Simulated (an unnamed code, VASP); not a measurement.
**Ta3N5: VASP beside the unnamed code**

```
Ta N
1.0
     1.93888   -5.10802    0.00000
     1.93888    5.10802    0.00000
     0.00000    0.00000   10.23780
Ta N
6 10
Direct
  0.80122 0.19878 0.25000
  0.19878 0.80122 0.75000
  0.86629 0.13371 0.55930
  0.13371 0.86629 0.05930
  0.13371 0.86629 0.44070
  0.86629 0.13371 0.94070
  0.23585 0.76415 0.25000
  0.76415 0.23585 0.75000
  0.95300 0.04700 0.11992
  0.04700 0.95300 0.61992
  0.04700 0.95300 0.88008
  0.95300 0.04700 0.38008
  0.69130 0.30870 0.07330
  0.30870 0.69130 0.57330
  0.30870 0.69130 0.92670
  0.69130 0.30870 0.42670
```

Alike in both runs: functional PBEsol; k mesh 8 × 8 × 4; occupations gaussian, width 0.02 eV; no spin polarisation.

The unnamed code relaxed the structure, and its values are those at the end. VASP's run is a single point on that final structure, the one shown.

|  | VASP | unnamed code |
| --- | --- | --- |
| version | VASP 6.6.1 | unnamed code |
| potentials or method | VASP PAW PBE potentials, release 64 (Ta_pv, N) | scalar-relativistic, plane waves, PAW |
| plane-wave cutoff (eV) | 520 | 420 |
| valence electrons in the cell | 116 | 128 |

The unnamed code gave:

* gap on the k mesh at the Fermi level (eV): 1.15
* least direct gap on the mesh (eV): 1.42
* pressure (GPa): 0.0
* rms of the force components (eV/Å): 0.002

Problem. What did VASP give for the same quantities?

Solution. gap on the k mesh at the Fermi level (eV): 1.13; least direct gap on the mesh (eV): 1.39; pressure (GPa): 0.8; rms of the force components (eV/Å): 0.020.

VASP's potentials were made for PBE, not for PBEsol. With one functional, cell and mesh, what is left measures potentials, basis and numerics. VASP's potentials hold 116 valence electrons a cell and the unnamed code's 128, so a difference there can come from the potentials and not from the codes.

Neither program's run includes spin-orbit coupling.

Time and hardware:

|  | VASP | unnamed code |
| --- | --- | --- |
| wall time | not given | 204 s |
| run on | 4 cores (one MPI rank each) | 8 threads |
| processor | Intel Xeon Platinum 8259CL (Skylake/Cascade Lake) | AMD EPYC (Zen 3) |
| launch command | `mpirun -np 4 vasp_std > vasp.out` | `dft run input.yaml --threads 8 --pin off --max-ram 22528MiB --backend cpu --events-out ev --progress --plain --runs-dir out` |

Each run was timed once on a host shared with other jobs, which can slow it. The unnamed code's time covers its whole relaxation, of 7 steps. The unnamed code was a development build. These times show the scale of the cost.
